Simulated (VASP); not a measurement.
## ZrS2: single point with PBE+D3(BJ)

The system is ZrS2, a slab with vacuum.

```
CELL_PARAMETERS angstrom
3.60100 0.00000 0.00000
-1.80050 3.11856 0.00000
0.00000 0.00000 32.00000
ATOMIC_POSITIONS crystal
Zr 0.00000 0.00000 0.50000
S 0.33333 0.66667 0.55244
S 0.33333 0.66667 0.44756
```

```yaml
Program: VASP 6.6.1
Task: single point
Functional: PBE
Dispersion: D3(BJ)
Potentials_or_basis: VASP PAW PBE potentials, release 64 (Zr_sv, S)
Cutoff: 400 eV
k_mesh: 9 × 9 × 1
Occupations: gaussian, width 0.02 eV
Spin: no spin polarisation
Dipole_correction: yes
Further_INCAR_settings: ALGO = Normal; EDIFF = 1e-06; NBANDS = 19; NELMDL = -8
```

| Quantity | Value |
| --- | --- |
| Largest force | 1.527 eV/Å |
| Band gap on the k mesh | 1.08 eV (least direct gap 1.35 eV) |
| Dispersion energy per atom | -0.240 eV |

Forces in eV/Å, atoms in the order of the input:
```
Zr   0.000  0.000  0.000
S    0.000  0.000 -1.527
S    0.000  0.000  1.527
```

Levels at points of the mesh, in eV from the valence-band top:
| k point | band 8 | band 9 | band 10 | band 11 | band 12 | band 13 | band 14 | band 15 | band 16 | band 17 |
| --- | --- | --- | --- | --- | --- | --- | --- | --- | --- | --- |
| (0.00, 0.00, 0.00) | -1.00 | -1.00 | -0.34 | -0.20 | -0.20 | 2.22 | 3.64 | 3.64 | 3.77 | 3.77 |

Wall time 41 s on 1 thread of Intel(R) Xeon(R) 6975P-C (Granite Rapids) (shared host), peak memory 0.35 GiB.
